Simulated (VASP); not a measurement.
# LaAs in VASP: further runs

The runs below take LaAs through single point, with PBE+D3(BJ).

All numbers are computed with VASP 6.6.1; they aren't measurements. Logs are shortened: lines on timing, memory, paths and dates and some standing lists are left out, and cuts for length are marked.

### 1 The cell of the first run

The cell holds a slab with vacuum, 2 atoms: a = 5.037 Å, b = 5.037 Å, c = 28.000 Å, α = 90.00°, β = 90.00°, γ = 120.00°.

### 2 Single point, PBE+D3(BJ) (biaxial strain +0.020, then relaxed in part)

Contents of INCAR:

```
SYSTEM = LaAs
PREC = Accurate
ENCUT = 400
EDIFF = 1E-6
ISMEAR = 0
SIGMA = 0.02
LREAL = .FALSE.
LASPH = .TRUE.
NELM = 200
ALGO = Normal
ISIF = 2
LWAVE = .FALSE.
LCHARG = .FALSE.
LDIPOL = .TRUE.
IDIPOL = 3
DIPOL = 0.5 0.5 0.500
GGA = PE
IVDW = 12
NBANDS = 15
GGA_COMPAT = .FALSE.
LMAXMIX = 6
NELMDL = -8
```

Contents of KPOINTS:

```
Automatic mesh
0
G
  6 6 1
  0 0 0
```

Contents of POSCAR:

```
LaAs
1.0
    5.0367412115      0.0000000000      0.0000000000
   -2.5183706057      4.3619458414      0.0000000000
    0.0000000000      0.0000000000     28.0000000000
La As
1 1
Direct
    0.3333333333      0.6666666667      0.5000298332
    0.6666666667      0.3333333333      0.4999701668
```

Potentials or basis: VASP PAW PBE potentials, release 64 (La, As).

Started as:

```bash
cat potpaw_PBE.64/La/POTCAR potpaw_PBE.64/As/POTCAR > POTCAR
mpirun -np 1 vasp_std > vasp.out
```

OUTCAR:

```text
SYSTEM = LaAs
   PREC = Accurate
   ENCUT = 400
   EDIFF = 1E-6
   ISMEAR = 0
   LREAL = .FALSE.
   LASPH = .TRUE.
   NELM = 200
   ISIF = 2
   GGA = PE
   IVDW = 12
   NELMDL = -8
 IVDW          = 12

 ion  position               nearest neighbor table
   1  0.333  0.667  0.500-   2 2.91   2 2.91   2 2.91
   2  0.667  0.333  0.500-   1 2.91   1 2.91   1 2.91

  LATTYP: Found a hexagonal cell.
 ALAT       =     5.0367412115
 C/A-ratio  =     5.5591500187

  Lattice vectors:

 A1 = (   5.0367412115,   0.0000000000,   0.0000000000)
 A2 = (  -2.5183706057,   4.3619458414,   0.0000000000)
 A3 = (   0.0000000000,   0.0000000000,  28.0000000000)

Analysis of symmetry for initial positions (statically):
=====================================================================
 Subroutine PRICEL returns:
 Original cell was already a primitive cell.

 Routine SETGRP: Setting up the symmetry group for a
 hexagonal supercell.

 Subroutine GETGRP returns: Found  6 space group operations
 (whereof  6 operations were pure point group operations)
 out of a pool of 24 trial point group operations.

The static configuration has the point symmetry C_3v.

Analysis of symmetry for dynamics (positions and initial velocities):
=====================================================================
 Subroutine PRICEL returns:
 Original cell was already a primitive cell.

 Routine SETGRP: Setting up the symmetry group for a
 hexagonal supercell.

 Subroutine GETGRP returns: Found  6 space group operations
 (whereof  6 operations were pure point group operations)
 out of a pool of 24 trial point group operations.

The dynamic configuration has the point symmetry C_3v.

 Subroutine INISYM returns: Found  6 space group operations
 (whereof  6 operations are pure point group operations),
 and found     1 'primitive' translations

----------------------------------------------------------------------------------------

                                     Primitive cell

  volume of cell :     615.1598

  direct lattice vectors                    reciprocal lattice vectors
     5.036741211  0.000000000  0.000000000     0.198541072  0.114627741  0.000000000
    -2.518370606  4.361945841  0.000000000     0.000000000  0.229255483  0.000000000
     0.000000000  0.000000000 28.000000000     0.000000000  0.000000000  0.035714286

  length of vectors
     5.036741211  5.036741211 28.000000000     0.229255483  0.229255483  0.035714286

  position of ions in fractional coordinates (direct lattice)
     0.333333333  0.666666667  0.500029833
     0.666666667  0.333333333  0.499970167
[... 76 lines left out ...]
   IALGO  =     38    algorithm
   IMIX   =      4    mixing-type and parameters
     AMIX     =   0.40;   BMIX     =  1.00
     AMIX_MAG =   1.60;   BMIX_MAG =  1.00
  volume/ion in A,a.u.               =     307.58      2075.65
  Fermi-wavevector in a.u.,A,eV,Ry     =   0.485049  0.916609  3.201076  0.235272
  Thomas-Fermi vector in A             =   1.485069
   LORBIT       =      0    0 simple, 1 ext, 2 COOP (PROOUT), +10 PAW based schemes
   GGA     = PE    functional components
   LHFCALC =     F    Hartree Fock is set to
   AEXX    =    0.0000 exact exchange contribution
   IVDW    =    12    specifies the selected vdW correction
   LEPSILON=     F    determine dielectric tensor
   LRPA    =     F    only Hartree local field effects (RPA)
 non-spin polarized calculation
 Gauss-broadening in eV      SIGMA  =   0.02
  energy-cutoff  :      400.00
  volume of cell :      615.16
 maximum number of plane-waves:     11197
 NGX is ok and might be reduce to    36
   NGX = 17   NGY = 17   NGZ = 91

 number of electron      16.0000004 magnetization

 dipolmoment           0.000000      0.000000     -0.000815 electrons x Angstroem

 Free energy of the ion-electron system (eV)
  ---------------------------------------------------
  ext. energy  EPLUGINS =         0.00000000
  ---------------------------------------------------
  free energy    TOTEN  =       -10.50206677 eV

  energy without entropy =      -10.50206677  energy(sigma->0) =      -10.50206677

 E-fermi :  -2.7695     XC(G=0):  -1.4878

 val. band max:       -2.8610148887   @ k =   0.3333   0.3333   0.0000
 cond. band min:      -1.5624425753   @ k =   0.0000   0.0000   0.0000
 fundamental gap:      1.2985723133
 Fermi energy:        -2.7695003433

 k-point     1 :       0.0000    0.0000    0.0000
  band No.  band energies     occupation
      1     -35.5811      2.00000
      2     -19.4947      2.00000
      3     -19.1840      2.00000
      4     -19.1840      2.00000
      5     -11.6609      2.00000
      6      -4.0800      2.00000
      7      -4.0800      2.00000
      8      -3.1563      2.00000
      9      -1.5624      0.00000
     10      -0.7899      0.00000
     11      -0.7645      0.00000
     12      -0.7645      0.00000
     13      -0.7559      0.00000
     14      -0.7559      0.00000
[... 95 lines left out ...]
      2     -19.4846      2.00000
      3     -19.3374      2.00000
      4     -19.2450      2.00000
      5     -11.0966      2.00000
      6      -3.9510      2.00000
      7      -3.5114      2.00000
      8      -2.8610      2.00000
      9      -1.2311      0.00000
     10      -1.1543      0.00000
     11      -0.7951      0.00000
     12      -0.7844      0.00000
     13      -0.7135      0.00000
     14      -0.7016      0.00000
     15      -0.6868      0.00000

------------------------ aborting loop because EDIFF is reached ----------------------------------------

 vacuum level on the upper side and lower side of the slab       (xc-potential included)        -0.009        -0.003

 Edisp (eV)   -0.23446

 E8    (eV) :    -0.1242

  FORCE on cell =-STRESS in cart. coord.  units (eV):
  Direction    XX          YY          ZZ          XY          YZ          ZX
  --------------------------------------------------------------------------------------
  -------------------------------------------------------------------------------------
  Total      -1.65780    -1.65780    -0.01245    -0.00000    -0.00000     0.00000
  in kB      -4.31772    -4.31772    -0.03242    -0.00000    -0.00000     0.00000
  external pressure =       -2.89 kB  Pullay stress =        0.00 kB

 VOLUME and BASIS-vectors are now :
 -----------------------------------------------------------------------------
  energy-cutoff  :      400.00
  volume of cell :      615.16
      direct lattice vectors                 reciprocal lattice vectors
     5.036741211  0.000000000  0.000000000     0.198541072  0.114627741  0.000000000
    -2.518370606  4.361945841  0.000000000     0.000000000  0.229255483  0.000000000
     0.000000000  0.000000000 28.000000000     0.000000000  0.000000000  0.035714286

 POSITION                                       TOTAL-FORCE (eV/Angst)
 -----------------------------------------------------------------------------------
     -0.00000      2.90796     14.00084        -0.000000     -0.000000     -0.000990
      2.51837      1.45398     13.99916         0.000000      0.000000      0.000990
 -----------------------------------------------------------------------------------
    total drift:                                0.000000     -0.000000     -0.000034

  FREE ENERGIE OF THE ION-ELECTRON SYSTEM (eV)
  ---------------------------------------------------
  free  energy   TOTEN  =       -10.7365264371 eV

  energy  without entropy=      -10.7365264371  energy(sigma->0) =      -10.73652644

 vacuum level on the upper side and lower side of the slab         0.944         0.950
```

OSZICAR:

```text
N       E                     dE             d eps       ncg     rms          rms(c)
DAV:   1     0.159659303248E+03    0.15966E+03   -0.38964E+03   234   0.544E+02
DAV:   2     0.198179242046E+02   -0.13984E+03   -0.13353E+03   380   0.165E+02
DAV:   3    -0.980924428084E+01   -0.29627E+02   -0.29326E+02   260   0.102E+02
[... 18 lines left out ...]
DAV:  22    -0.105020236391E+02   -0.28548E-04   -0.26294E-06   310   0.438E-03    0.101E-03
DAV:  23    -0.105020550230E+02   -0.31384E-04   -0.20532E-06   279   0.354E-03    0.372E-04
DAV:  24    -0.105020628113E+02   -0.77883E-05   -0.41229E-07   284   0.210E-03    0.274E-04
DAV:  25    -0.105020663988E+02   -0.35876E-05   -0.12811E-07   231   0.165E-03    0.101E-04
DAV:  26    -0.105020667720E+02   -0.37318E-06   -0.39730E-08   252   0.168E-03
   1 F= -.10736526E+02 E0= -.10736526E+02  d E =-.506101E-12
```

Run time: 2.4 min. Hardware: 1 thread of Intel Xeon 8481C, shared host; peak memory 0.59 GiB.

Results:

```yaml
Free_energy: -10.7365 eV
Band_gap_on_the_k_mesh: 1.30 eV (least direct gap 1.59 eV)
Dispersion_energy_per_atom: -0.117 eV
```

Caveat: the cell differs from its parent crystal (biaxial strain +0.020, then relaxed in part); spin-orbit coupling is left out, which moves the levels of the heavy elements.

### 3 Single point, PBE+D3(BJ)

This run uses another cell than the first one.

Contents of INCAR:

```
SYSTEM = LaAs
ALGO = Normal
DIPOL = 0.5 0.5 0.500
EDIFF = 1E-6
ENCUT = 400
GGA = PE
GGA_COMPAT = .False.
IDIPOL = 3
ISIF = 2
ISMEAR = -4
IVDW = 12
LASPH = .True.
LCHARG = .False.
LDIPOL = .True.
LMAXMIX = 6
LREAL = .False.
LWAVE = .False.
NBANDS = 15
NELM = 200
NELMDL = -8
PREC = Accurate
SIGMA = 0.02
```

Contents of KPOINTS:

```
k-points
0
Gamma
  6 6 1
  0 0 0
```

Contents of POSCAR:

```
LaAs
1.0
    4.9379815799      0.0000000000      0.0000000000
   -2.4689907899      4.2764174916      0.0000000000
    0.0000000000      0.0000000000     28.0000000000
La As
1 1
Direct
    0.3333333333      0.6666666667      0.5000298332
    0.6666666667      0.3333333333      0.4999701668
```

Potentials or basis: VASP PAW PBE potentials, release 64 (La, As).

Started as:

```bash
cat potpaw_PBE.64/La/POTCAR potpaw_PBE.64/As/POTCAR > POTCAR
mpirun -np 1 vasp_std > vasp.out
```

Wall time 2.5 min (1 thread of Intel Xeon 8481C, shared host); peak memory 0.5 GiB.

It converged, with:

```
Free energy                : -10.7699 eV
Band gap on the k mesh     : 1.23 eV (least direct gap 1.58 eV)
Dispersion energy per atom : -0.123 eV
```

Levels at points of the mesh, in eV from the valence-band top:
```
           k point  band 4  band 5  band 6  band 7  band 8  band 9  band 10  band 11  band 12  band 13
(0.00, 0.00, 0.00)  -16.26   -8.95   -1.37   -1.37   -0.43    1.23     2.13     2.20     2.20     2.23
(0.50, 0.00, 0.00)  -16.29   -8.37   -1.30   -0.83   -0.15    1.90     2.10     2.17     2.22     2.23
```

Caveat: spin-orbit coupling is left out, which moves the levels of the heavy elements.

### 4 Single point, PBE+D3(BJ) (biaxial strain +0.070, then relaxed in part)

Contents of INCAR:

```
SYSTEM = LaAs
  PREC = Accurate
  ENCUT = 400
  EDIFF = 1E-6
  ISMEAR = 0
  SIGMA = 0.02
  LREAL = .False.
  LASPH = .True.
  NELM = 200
  ALGO = Normal
  ISIF = 2
  LWAVE = .False.
  LCHARG = .True.
  LDIPOL = .True.
  IDIPOL = 3
  DIPOL = 0.5 0.5 0.500
  GGA = PE
  IVDW = 12
  LELF = .True.
  LVHAR = .True.
  LVACPOTAV = .True.
  NBANDS = 15
  GGA_COMPAT = .False.
  LMAXMIX = 6
  NELMDL = -8
```

Contents of KPOINTS:

```
regular mesh
0
Gamma
  6 6 1
  0 0 0
```

Contents of POSCAR:

```
LaAs
1.0
    5.2836402905      0.0000000000      0.0000000000
   -2.6418201452      4.5757667160      0.0000000000
    0.0000000000      0.0000000000     28.0000000000
La As
1 1
Direct
    0.3333333333      0.6666666667      0.5000298332
    0.6666666667      0.3333333333      0.4999701668
```

Started as:

```bash
cat potpaw_PBE.64/La/POTCAR potpaw_PBE.64/As/POTCAR > POTCAR
mpirun -np 1 vasp_std > vasp.out
```

Run time: 2.7 min. Hardware: 1 thread of Intel Xeon 8481C, shared host; peak memory 0.57 GiB.

Results (log left out):

* Free energy: -10.4177 eV
* Band gap on the k mesh: 1.38 eV (least direct gap 1.41 eV)
* Dispersion energy per atom: -0.105 eV

Forces in eV/Å, atoms in the order of the input:
```
La   0.000  0.000 -0.002
As   0.000  0.000  0.002
```

Levels at points of the mesh, in eV from the valence-band top:
| k point | band 5 | band 6 | band 7 | band 8 | band 9 | band 10 | band 11 | band 12 |
| --- | --- | --- | --- | --- | --- | --- | --- | --- |
| (0.00, 0.00, 0.00) | -8.50 | -0.92 | -0.92 | -0.03 | 1.38 | 1.79 | 1.79 | 1.81 |
| (0.50, 0.00, 0.00) | -8.18 | -1.01 | -0.32 | -0.07 | 1.74 | 1.77 | 1.81 | 1.81 |

Caveat: the cell differs from its parent crystal (biaxial strain +0.070, then relaxed in part); spin-orbit coupling is left out, which moves the levels of the heavy elements.

### 5 Overview

| cell | smearing | gap on the mesh (eV) |
| --- | --- | --- |
| a = 5.037, b = 5.037, c = 28.000 Å, angles 90.0, 90.0, 120.0°, 2 atoms | gaussian 0.02 eV | 1.30 |
| a = 4.938, b = 4.938, c = 28.000 Å, angles 90.0, 90.0, 120.0°, 2 atoms | tetrahedron | 1.23 |
| a = 5.284, b = 5.284, c = 28.000 Å, angles 90.0, 90.0, 120.0°, 2 atoms | gaussian 0.02 eV | 1.38 |

Alike in all rows: task single point; level PBE+D3(BJ); potentials or basis VASP PAW PBE potentials, release 64 (La, As); no spin polarisation; k mesh 6 × 6 × 1; cutoff (eV) 400.

Caveats: spin-orbit coupling is left out, which moves the levels of the heavy elements.

Absolute energies hang on the potentials; compare differences alone.
